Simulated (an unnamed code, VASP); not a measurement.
# One calculation of MgSe, two programs

File POSCAR:

```
MgSe
1.0
   -0.0388550251      2.6974143510      2.6974143510
    2.6974143510     -0.0388550251      2.6974143510
    2.6974143510      2.6974143510     -0.0388550251
Mg Se
1 1
Direct
    0.0000000000      0.0000000000      0.0000000000
    0.5000000000      0.5000000000      0.5000000000
```

INCAR.step1

```
SYSTEM = MgSe
PREC = Accurate ; ENCUT = 520
EDIFF = 1E-5 ; ISMEAR = 0
SIGMA = 0.01 ; LREAL = .False.
LASPH = .True. ; NELM = 120
ALGO = Normal ; ISIF = 2
LWAVE = .True. ; NBANDS = 11
GGA = PE ; GGA_COMPAT = .False.
```

The input INCAR.step2:

```
SYSTEM = MgSe
PREC = Accurate ; ENCUT = 520
EDIFF = 1E-6 ; ISMEAR = 0
SIGMA = 0.01 ; LREAL = .False.
LASPH = .True. ; NELM = 120
ALGO = Normal ; ISIF = 2
LWAVE = .False. ; LCHARG = .True.
GGA = PE ; LHFCALC = .True.
HFSCREEN = 0.2079 ; PRECFOCK = Normal
LELF = .True. ; LVHAR = .True.
NBANDS = 11 ; ISTART = 1
GGA_COMPAT = .False.
```

The input KPOINTS:

```
Automatic mesh
0
Gamma
  6 6 6
  0 0 0
```

Input for the unnamed code:

```yaml
crystal:
  lattice:
    - [-0.0388550251, 2.697414351, 2.697414351]
    - [2.697414351, -0.0388550251, 2.697414351]
    - [2.697414351, 2.697414351, -0.0388550251]
  atoms:
    - { symbol: Mg, position: [0.0, 0.0, 0.0] }
    - { symbol: Se, position: [0.5, 0.5, 0.5] }
kpoints:
  mp_grid: { grid: [6, 6, 6] }
  band_path:
    path:
      - [0.0, 0.0, 0.0]
      - [0.5, 0.0, 0.5]
      - [0.625, 0.25, 0.625]
      - [0.375, 0.375, 0.75]
      - [0.5, 0.5, 0.5]
      - [0.5, 0.25, 0.75]
      - [0.0, 0.5, 0.5]
    npoints: 1
hamiltonian:
  xc: hse06
scf:
  occupations: { method: fixed }
  n_extra_bands: 4
output:
  forces: true
  stress: true
  eigenvalues: true
```

Change from the starting cell: shear_111 strain -2.1%.

Alike in both runs: task single point; functional HSE06; k mesh 6 × 6 × 6; no spin polarisation.

|  | VASP | unnamed code |
| --- | --- | --- |
| version | VASP 6.6.1 | unnamed code |
| potentials or method | VASP PAW PBE potentials, release 64 (Mg, Se) | plane waves, PAW |
| plane-wave cutoff (eV) | 520 | 420 |
| occupations | gaussian, width 0.01 eV | fixed |
| valence electrons in the cell | 8 | 26 |

The unnamed code gave:

```
gap on the k mesh at the Fermi level (eV)                     : 2.55
pressure (GPa)                                                : 1.2
traceless stress, the component that is largest in VASP (GPa) : 0.66
```

Which values does VASP return?

gap on the k mesh at the Fermi level (eV): 2.52; pressure (GPa): 0.9; traceless stress, the component that is largest in VASP (GPa): 0.67.

VASP's potentials hold 8 valence electrons a cell and the unnamed code's 26, so a difference there can come from the potentials and not from the codes. The unnamed code's warnings: stress exchange threshold loose, stress scf threshold loose.

Run times:

- unnamed code: 60 s of wall time on 4 threads of an Arm Neoverse N1, started by `dft run input.yaml --threads 4 --pin off --max-ram 3686MiB --backend cpu --events-out ev --progress --plain --runs-dir out`.

Each time is that of a single run on a host shared with other jobs, which can slow it. A run may also have computed things that aren't shown. The unnamed code was a development build.
